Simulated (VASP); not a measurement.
# Cs2B2Pd (P-3m1) in VASP: single point with PBE

Aim: the single point of Cs2B2Pd with PBE.

Everything below comes from runs of VASP 6.6.1. Logs are shortened: lines on timing, memory, paths and dates and some standing lists are left out, and cuts for length are marked.

## 1. The cell of the first run

It takes space group P-3m1 (No. 164, trigonal). Conventional cell: a = 6.000 Å, b = 6.000 Å, c = 5.653 Å, α = 90.00°, β = 90.00°, γ = 120.00°. Within 4.6 Å of Cs (site symmetry 3m) lie 6 B at 3.52 to 4.12 Å and 3 Pd at 3.74 Å and 6 Cs at 4.45 to 4.49 Å. Within 2.7 Å of Pd (site symmetry -3m) lie 2 B at 2.02 Å. B (site symmetry 3m) has 1 B at 1.60 Å and 1 Pd at 2.02 Å within 2.1 Å.

## 2. Single point, PBE

Contents of INCAR:

```
SYSTEM = Cs2B2Pd
ALGO     = Normal         ! electronic algorithm
EDIFF    = 1E-6           ! SCF threshold, eV
ENCUT    = 500            ! plane-wave cutoff, eV
GGA      = PE             ! functional
GGA_COMPAT= .FALSE.      
ISIF     = 2              ! what is computed and relaxed
ISMEAR   = -1             ! smearing method
LASPH    = .TRUE.         ! aspherical terms in the spheres
LCHARG   = .TRUE.         ! write CHGCAR
LELF     = .TRUE.         ! ELF
LREAL    = .FALSE.        ! projectors in reciprocal space
LVHAR    = .TRUE.       
LWAVE    = .FALSE.        ! write WAVECAR
NBANDS   = 25             ! bands
NELM     = 120            ! most SCF steps
PREC     = Accurate       ! precision mode
SIGMA    = 0.029          ! smearing width, eV
```

Contents of KPOINTS:

```
k-points
0
G
  7 7 6
  0 0 0
```

Contents of POSCAR:

```
Cs2B2Pd
1.0
    2.9998998154      5.1959788978      0.0000000000
   -2.9998998154      5.1959788978      0.0000000000
    0.0000000000      0.0000000000      5.6529793247
Cs Pd B
2 1 2
Direct
    0.3333333333      0.3333333333      0.2471188560
    0.6666666667      0.6666666667      0.7528811440
    0.0000000000      0.0000000000      0.0000000000
    0.0000000000      0.0000000000      0.3580583193
    0.0000000000      0.0000000000      0.6419416807
```

Potentials or basis: VASP PAW PBE potentials, release 64 (Cs_sv, Pd, B).

Command:

```
$ cat potpaw_PBE.64/Cs_sv/POTCAR potpaw_PBE.64/Pd/POTCAR potpaw_PBE.64/B/POTCAR > POTCAR
$ mpirun -np 1 vasp_std > vasp.out
```

OUTCAR:

```text
SYSTEM = Cs2B2Pd
   EDIFF = 1E-6
   ENCUT = 500
   GGA = PE
   ISIF = 2
   ISMEAR = -1
   LASPH = .TRUE.
   LREAL = .FALSE.
   NELM = 120
   PREC = Accurate

 ion  position               nearest neighbor table
   1  0.333  0.333  0.247-
   2  0.667  0.667  0.753-
   3  0.000  0.000  0.000-   4 2.02   5 2.02
   4  0.000  0.000  0.358-   5 1.60   3 2.02
   5  0.000  0.000  0.642-   4 1.60   3 2.02

  LATTYP: Found a hexagonal cell.
 ALAT       =     5.9997996307
 C/A-ratio  =     0.9421946853

  Lattice vectors:

 A1 = (   2.9998998154,  -5.1959788978,   0.0000000000)
 A2 = (   2.9998998154,   5.1959788978,   0.0000000000)
 A3 = (   0.0000000000,   0.0000000000,   5.6529793247)

Analysis of symmetry for initial positions (statically):
=====================================================================
 Subroutine PRICEL returns:
 Original cell was already a primitive cell.

 Routine SETGRP: Setting up the symmetry group for a
 hexagonal supercell.

 Subroutine GETGRP returns: Found 12 space group operations
 (whereof 12 operations were pure point group operations)
 out of a pool of 24 trial point group operations.

The static configuration has the point symmetry D_3d.

Analysis of symmetry for dynamics (positions and initial velocities):
=====================================================================
 Subroutine PRICEL returns:
 Original cell was already a primitive cell.

 Routine SETGRP: Setting up the symmetry group for a
 hexagonal supercell.

 Subroutine GETGRP returns: Found 12 space group operations
 (whereof 12 operations were pure point group operations)
 out of a pool of 24 trial point group operations.

The dynamic configuration has the point symmetry D_3d.

 Subroutine INISYM returns: Found 12 space group operations
 (whereof 12 operations are pure point group operations),
 and found     1 'primitive' translations

----------------------------------------------------------------------------------------

                                     Primitive cell

  volume of cell :     176.2307

  direct lattice vectors                    reciprocal lattice vectors
     2.999899815  5.195978898  0.000000000     0.166672233  0.096228258  0.000000000
    -2.999899815  5.195978898  0.000000000    -0.166672233  0.096228258  0.000000000
     0.000000000  0.000000000  5.652979325     0.000000000  0.000000000  0.176897870

  length of vectors
     5.999799631  5.999799631  5.652979325     0.192456517  0.192456517  0.176897870

  position of ions in fractional coordinates (direct lattice)
     0.333333333  0.333333333  0.247118856
     0.666666667  0.666666667  0.752881144
     0.000000000  0.000000000  0.000000000
     0.000000000  0.000000000  0.358058319
     0.000000000  0.000000000  0.641941681

  ion indices of the primitive-cell ions
   primitive index   ion index
                 1           1
                 2           2
                 3           3
                 4           4
                 5           5

----------------------------------------------------------------------------------------

 KPOINTS: k-points

Automatic generation of k-mesh.
 Grid dimensions read from file:
 generate k-points for:    7    7    6

 Generating k-lattice:

  Cartesian coordinates                     Fractional coordinates (reciprocal lattice)
     0.023810319  0.013746894  0.000000000     0.142857143  0.000000000  0.000000000
    -0.023810319  0.013746894  0.000000000     0.000000000  0.142857143  0.000000000
     0.000000000  0.000000000  0.029482978     0.000000000  0.000000000  0.166666667

  Length of vectors
     0.027493788  0.027493788  0.029482978

  Shift w.r.t. Gamma in fractional coordinates (k-lattice)
     0.000000000  0.000000000  0.000000000

 Subroutine IBZKPT returns following result:
 ===========================================

 Found     40 irreducible k-points:

 Following reciprocal coordinates:
            Coordinates               Weight
  0.000000  0.000000  0.000000      1.000000
  0.142857  0.000000  0.000000      6.000000
  0.285714  0.000000  0.000000      6.000000
  0.428571  0.000000  0.000000      6.000000
  0.285714  0.142857  0.000000      6.000000
  0.428571  0.142857  0.000000     12.000000
[... 16 lines left out ...]
  0.142857  0.142857  0.333333      6.000000
  0.285714  0.000000  0.333333      6.000000
 [... further k-points ...]
   k-points           NKPTS =     40   k-points in BZ     NKDIM =     40   number of bands    NBANDS=     25
   number of dos      NEDOS =    301   number of ions     NIONS =      5
   total plane-waves  NPLWV =  96768
   dimension x,y,z NGX =    48 NGY =   48 NGZ =   42
   dimension x,y,z NGXF=    96 NGYF=   96 NGZF=   84
   ions per type =               2   1   2
   NGX,Y,Z   is equivalent  to a cutoff of  13.30, 13.30, 12.35 a.u.
   NGXF,Y,Z  is equivalent  to a cutoff of  26.60, 26.60, 24.70 a.u.
 SYSTEM =  Cs2B2Pd
   PREC   = accura    normal or accurate (medium, high low for compatibility)
   ISTART =      0    job   : 0-new  1-cont  2-samecut
   ICHARG =      2    charge: 1-file 2-atom 10-const
   ISPIN  =      1    spin polarized calculation?
   LNONCOLLINEAR =      F non collinear calculations
   LSORBIT =      F    spin-orbit coupling
   LASPH  =      T    aspherical Exc in radial PAW
   ENCUT  =  500.0 eV  36.75 Ry    6.06 a.u.  10.94 10.94 10.31*2*pi/ulx,y,z
   NELM   =    120;   NELMIN=  2; NELMDL= -5     # of ELM steps
   EDIFF  = 0.1E-05   stopping-criterion for ELM
   LREAL  =      F    real-space projection
   EDIFFG = 0.1E-04   stopping-criterion for IOM
   NSW    =      0    number of steps for IOM
   IBRION =     -1    ionic relax: 0-MD 1-quasi-New 2-CG
   NFREE  =      0    steps in history (QN), initial steepest desc. (CG)
   ISIF   =      2    stress and relaxation
   ISYM   =      2    0-nonsym 1-usesym 2-fastsym
   POTIM  = 0.5000    time-step for ionic-motion
   TEBEG  =    0.0;   TEEND  =   0.0 temperature during run
   PSTRESS=    0.0 pullay stress
   NELECT =      34.0000    total number of electrons
   NUPDOWN=      -1.0000    fix difference up-down
   EMIN   =  10.00;   EMAX   =-10.00  energy-range for DOS
   EFERMI =   0.00;   METHOD = LEGACY
   ISMEAR =    -1;   SIGMA  =   0.03  broadening in eV -4-tet -1-fermi 0-gaus
   EFERMI_NEDOS =   21; number of points for ismear=-14 and -15
   IALGO  =     38    algorithm
   IMIX   =      4    mixing-type and parameters
     AMIX     =   0.40;   BMIX     =  1.00
     AMIX_MAG =   1.60;   BMIX_MAG =  1.00
  volume/ion in A,a.u.               =      35.25       237.85
  Fermi-wavevector in a.u.,A,eV,Ry     =   0.945963  1.787610 12.175108  0.894845
  Thomas-Fermi vector in A             =   2.073915
   LORBIT       =      0    0 simple, 1 ext, 2 COOP (PROOUT), +10 PAW based schemes
   GGA     = PE    functional components
   LHFCALC =     F    Hartree Fock is set to
   AEXX    =    0.0000 exact exchange contribution
   IVDW    =     0    specifies the selected vdW correction
   LEPSILON=     F    determine dielectric tensor
   LRPA    =     F    only Hartree local field effects (RPA)
 non-spin polarized calculation
  energy-cutoff  :      500.00
  volume of cell :      176.23
 maximum number of plane-waves:      4489
 NGX is ok and might be reduce to    48

 number of electron      33.9999996 magnetization

 Free energy of the ion-electron system (eV)
  ---------------------------------------------------
  ext. energy  EPLUGINS =         0.00000000
  ---------------------------------------------------
  free energy    TOTEN  =       -18.04184409 eV

  energy without entropy =      -18.02785097  energy(sigma->0) =      -18.03484753

 E-fermi :   1.4785     XC(G=0):  -7.6357

 val. band max:        1.4763463121   @ k =   0.4286   0.1429   0.3333
 cond. band min:       1.4915173531   @ k =   0.2857   0.0000   0.3333
 fundamental gap:      0.0151710410
 Fermi energy:         1.4785441082

 k-point     1 :       0.0000    0.0000    0.0000
  band No.  band energies     occupation
      1     -20.7188      2.00000
      2     -20.6347      2.00000
      3      -7.8382      2.00000
      4      -7.6368      2.00000
      5      -7.6368      2.00000
      6      -7.3839      2.00000
[... 17 lines left out ...]
     24       5.5339      0.00000
     25       5.6459      0.00000

 k-point     2 :       0.1429    0.0000    0.0000
  band No.  band energies     occupation
      1     -20.7148      2.00000
      2     -20.6382      2.00000
      3      -7.8167      2.00000
      4      -7.6527      2.00000
      5      -7.6486      2.00000
      6      -7.4200      2.00000
[... 17 lines left out ...]
     24       5.8070      0.00000
     25       6.3013      0.00000

 k-point     3 :       0.2857    0.0000    0.0000
  band No.  band energies     occupation
      1     -20.7043      2.00000
      2     -20.6477      2.00000
      3      -7.7681      2.00000
      4      -7.7205      2.00000
      5      -7.6844      2.00000
      6      -7.4698      2.00000
[... 17 lines left out ...]
     24       6.3366      0.00000
     25       6.6856      0.00000

 k-point     4 :       0.4286    0.0000    0.0000
  band No.  band energies     occupation
      1     -20.6919      2.00000
      2     -20.6592      2.00000
      3      -7.8262      2.00000
      4      -7.7072      2.00000
      5      -7.6848      2.00000
      6      -7.5207      2.00000
[... 17 lines left out ...]
     24       6.1853      0.00000
     25       6.1883      0.00000
[... 477 lines left out ...]
 k-point    22 :       0.1429    0.0000    0.3333
  band No.  band energies     occupation
      1     -20.6949      2.00000
      2     -20.6564      2.00000
      3      -7.8109      2.00000
      4      -7.6319      2.00000
      5      -7.5690      2.00000
      6      -7.5348      2.00000
[... 17 lines left out ...]
     24       5.8767      0.00000
     25       6.0315      0.00000

 k-point    23 :       0.1429    0.1429    0.3333
  band No.  band energies     occupation
      1     -20.6949      2.00000
      2     -20.6564      2.00000
      3      -7.8013      2.00000
      4      -7.6391      2.00000
      5      -7.5836      2.00000
      6      -7.5301      2.00000
[... 17 lines left out ...]
     24       5.8796      0.00000
     25       6.2070      0.00000

 k-point    24 :       0.2857    0.0000    0.3333
  band No.  band energies     occupation
      1     -20.6892      2.00000
      2     -20.6609      2.00000
      3      -7.8745      2.00000
      4      -7.7198      2.00000
      5      -7.5883      2.00000
      6      -7.4921      2.00000
[... 17 lines left out ...]
     24       5.7842      0.00000
     25       6.2070      0.00000

 [... further k-points ...]
[... 5 lines left out ...]
  --------------------------------------------------------------------------------------
  -------------------------------------------------------------------------------------
  Total        0.0439495      0.0439495      0.0120402      0.0000000     -0.0000000      0.0000000
  in kB        0.3995613      0.3995613      0.1094620      0.0000000     -0.0000000      0.0000000
  external PRESSURE =       0.3028615 kB  Pullay stress =       0.0000000 kB

 VOLUME and BASIS-vectors are now :
 -----------------------------------------------------------------------------
  energy-cutoff  :      500.00
  volume of cell :      176.23
      direct lattice vectors                 reciprocal lattice vectors
     2.999899815  5.195978898  0.000000000     0.166672233  0.096228258  0.000000000
    -2.999899815  5.195978898  0.000000000    -0.166672233  0.096228258  0.000000000
     0.000000000  0.000000000  5.652979325     0.000000000  0.000000000  0.176897870

 POSITION                                       TOTAL-FORCE (eV/Angst)
 -----------------------------------------------------------------------------------
      0.00000      3.46399      1.39696         0.000000     -0.000000      0.001797
      0.00000      6.92797      4.25602        -0.000000      0.000000     -0.001797
      0.00000      0.00000      0.00000         0.000000      0.000000      0.000000
      0.00000      0.00000      2.02410         0.000000      0.000000     -0.013162
      0.00000      0.00000      3.62888         0.000000      0.000000      0.013162
 -----------------------------------------------------------------------------------
    total drift:                                0.000000      0.000000      0.000000

  FREE ENERGIE OF THE ION-ELECTRON SYSTEM (eV)
  ---------------------------------------------------
  free  energy   TOTEN  =       -18.0418440880 eV

  energy  without entropy=      -18.0278509742  energy(sigma->0) =      -18.03484753
```

Wall time 6.8 min (1 thread of Intel Xeon 8481C, shared host); peak memory 0.4 GiB.

Results:

* Free energy: -18.0418 eV
* Pressure: 0.0 GPa
* Largest force: 0.013 eV/Å
* Band gap on the k mesh: zero (bands 17 and 18 overlap by 1.30 eV)

Forces in eV/Å, atoms in the order of the input:
```
Cs   0.000  0.000  0.002
Cs   0.000  0.000 -0.002
Pd   0.000  0.000  0.000
B    0.000  0.000 -0.013
B    0.000  0.000  0.013
```

Caveat: spin-orbit coupling is left out, which moves the levels of the heavy elements.
